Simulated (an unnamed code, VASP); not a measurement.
Cu: VASP beside the unnamed code

```
Cu
1.0
     1.28150   -4.39501    0.00000
     1.28150    4.39501    0.00000
     0.00000    0.00000    2.46756
Cu
2
Direct
  0.13385 0.86615 0.25000
  0.86615 0.13385 0.75000
```

Change from the starting cell: normal strain along x +0.0550, normal strain along y +0.1100.

Alike in both runs: task single point; functional PBEsol; k mesh 20 × 20 × 18; occupations gaussian, width 0.15 eV; no spin polarisation.

```csv
,VASP,unnamed code
version,VASP 6.6.1,unnamed code
potentials or method,"VASP PAW PBE potentials, release 64 (Cu)","scalar-relativistic, plane waves, PAW"
plane-wave cutoff (eV),520,520
valence electrons in the cell,22,38
```

```csv
,VASP,unnamed code,unnamed code less VASP
gap on the k mesh at the Fermi level (eV),none,none,-
pressure (GPa),-15.0,-15.4,-0.48
"traceless stress, the component that is largest in VASP (GPa)",5.80,5.78,-0.021
rms of the force components (eV/Å),0.063,0.066,+0.0035
```

VASP's potentials were made for PBE, not for PBEsol, and the unnamed code warns of the same on its side. Atom by atom the forces differ by 0.003 eV/Å (rms over components). A gap of «none» marks a metal or a gap that the smearing closes. With one functional, cell and mesh, what is left measures potentials, basis and numerics. VASP's potentials hold 22 valence electrons a cell and the unnamed code's 38, so a difference there can come from the potentials and not from the codes.

Time and hardware:

- unnamed code: 50 s of wall time on 2 threads of an Arm Neoverse N1, started by `dft run input.yaml --threads 2 --pin off --max-ram 4096MiB --backend cpu --events-out ev --progress --plain --runs-dir out`.

Each run was timed once on a host shared with other jobs, which can slow it. A run may also have computed things that aren't shown. The unnamed code was a development build. These times show the scale of the cost.
